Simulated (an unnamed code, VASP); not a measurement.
One calculation of BiPb2, two programs

```
Bi Pb
1.0
     6.80920    0.00000    0.00000
     0.00000    6.80920    0.00000
     0.00000    0.00000    5.53653
Bi Pb
2 4
Direct
  0.00000 0.00000 0.00000
  0.50000 0.50000 0.50000
  0.32264 0.32264 0.00000
  0.17736 0.82264 0.50000
  0.67736 0.67736 0.00000
  0.82264 0.17736 0.50000
```

Alike in both runs: functional PBE; k mesh 6 × 6 × 8; occupations gaussian, width 0.1 eV; no spin polarisation.

The unnamed code relaxed the structure, and its values are those at the end. VASP's run is a single point on that final structure, the one shown.

```csv
,VASP,unnamed code
version,VASP 6.6.1,unnamed code
potentials or method,"VASP PAW PBE potentials, release 64 (Bi_d, Pb_d)","scalar-relativistic, plane waves, PAW"
plane-wave cutoff (eV),520,420
valence electrons in the cell,86,86
```

|  | VASP | unnamed code | unnamed code less VASP |
| --- | --- | --- | --- |
| gap on the k mesh at the Fermi level (eV) | none | none | - |
| pressure (GPa) | 0.0 | 0.0 | +0.05 |

A gap of «none» marks a metal or a gap that the smearing closes. With one functional, cell and mesh, what is left measures potentials, basis and numerics.

Neither program's run includes spin-orbit coupling.

Time and hardware:

- unnamed code: 11 min of wall time on 1 thread of an Arm Neoverse V1, started by `dft run input.yaml --threads 1 --pin off --max-ram 2560MiB --backend cpu --events-out ev --progress --plain --runs-dir out`.

Each time is that of a single run on a host shared with other jobs, which can slow it. The unnamed code's time covers its whole relaxation, of 13 steps. The unnamed code was a development build.
